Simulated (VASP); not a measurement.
CoRuC4N4: single point with PBE

The system is CoRuC4N4.

```
Co Ru C N
1.0
     7.07478    0.00000    0.00000
     0.00000    7.07478    0.00000
     0.00000    0.00000    3.11662
Co Ru C N
1 1 4 4
Direct
  0.50000 0.50000 0.00000
  0.00000 0.00000 0.00000
  0.20000 0.80000 0.00000
  0.80000 0.20000 0.00000
  0.20000 0.20000 0.00000
  0.80000 0.80000 0.00000
  0.31735 0.68265 0.00000
  0.68265 0.31735 0.00000
  0.31735 0.31735 0.00000
  0.68265 0.68265 0.00000
```

| Item | Value |
| --- | --- |
| Program | VASP 6.6.1 |
| Task | single point |
| Functional | PBE |
| Potentials or basis | VASP PAW PBE potentials, release 64 (Co, Ru_pv, C, N) |
| Cutoff | 520 eV |
| k mesh | 4 × 4 × 6 |
| Occupations | gaussian, width 0.1 eV |
| Spin | collinear spin, ferrimagnetic start |
| Starting moments | [-3.0, 1.0, 0.0, 0.0, 0.0, 0.0, 0.0, 0.0, 0.0, 0.0] μB |
| Dipole correction | no |
| Further INCAR settings | ALGO = Normal; EDIFF = 1e-06; NBANDS = 44 |

| Property | Result |
| --- | --- |
| Pressure | 0.0 GPa |
| Largest force | 0.309 eV/Å |
| Net moment | -2.01 μB per cell |
| Site moments | Co -1.07; Ru -0.73; C +0.01; N -0.04 μB |
| Valence electrons inside the program's atomic spheres | Co 8.44; Ru 12.64; C 2.58; N 3.91 |

Forces in eV/Å, atoms in the order of the input:
```
Co   0.000  0.000  0.000
Ru   0.000  0.000  0.000
C   -0.205  0.205  0.000
C    0.205 -0.205  0.000
C   -0.205 -0.205  0.000
C    0.205  0.205  0.000
N    0.218 -0.218  0.000
N   -0.218  0.218  0.000
N    0.218  0.218  0.000
N   -0.218 -0.218  0.000
```

Stress tensor (GPa, compression positive):
```
 0.20  0.00  0.00
 0.00  0.20  0.00
 0.00  0.00 -0.39
```

Levels at points of the mesh, in eV from the Fermi level:
Spin up:
| k point | band 27 | band 28 | band 29 | band 30 | band 31 | band 32 |
| --- | --- | --- | --- | --- | --- | --- |
| (0.00, 0.00, 0.00) | -0.51 | -0.51 | 0.19 | 0.69 | 0.69 | 2.36 |
| (0.50, 0.00, 0.00) | -0.55 | -0.08 | -0.02 | 0.19 | 0.32 | 2.64 |
| (0.50, 0.50, 0.00) | -0.51 | -0.45 | -0.16 | 0.69 | 0.69 | 2.54 |
| (0.00, 0.00, 0.50) | 0.02 | 0.02 | 0.32 | 0.82 | 0.95 | 2.24 |
| (0.50, 0.00, 0.50) | -0.59 | -0.49 | -0.36 | 0.85 | 2.25 | 2.42 |
| (0.50, 0.50, 0.50) | -0.02 | 0.02 | 0.02 | 0.82 | 2.00 | 2.14 |
Spin down:
| k point | band 29 | band 30 | band 31 | band 32 | band 33 | band 34 |
| --- | --- | --- | --- | --- | --- | --- |
| (0.00, 0.00, 0.00) | -0.47 | -0.03 | -0.03 | 1.74 | 4.98 | 4.98 |
| (0.50, 0.00, 0.00) | -0.81 | -0.46 | -0.31 | 2.02 | 4.69 | 5.15 |
| (0.50, 0.50, 0.00) | -0.52 | -0.03 | -0.03 | 1.91 | 4.89 | 4.89 |
| (0.00, 0.00, 0.50) | -0.67 | -0.32 | 0.89 | 1.86 | 1.94 | 4.84 |
| (0.50, 0.00, 0.50) | -0.72 | -0.62 | 1.96 | 2.18 | 2.19 | 3.28 |
| (0.50, 0.50, 0.50) | -0.68 | -0.38 | 1.57 | 2.06 | 2.43 | 2.61 |

Wall time 11 min on 1 thread of Intel(R) Xeon(R) Processor (Emerald Rapids), with other jobs on the host, peak memory 0.46 GiB.

Caveat: a cell with one magnetic atom can't hold antiferromagnetic order, which such compounds often take. With open d or f shells a metallic result of PBE can be an artefact of self-interaction; +U or a hybrid may open a gap.
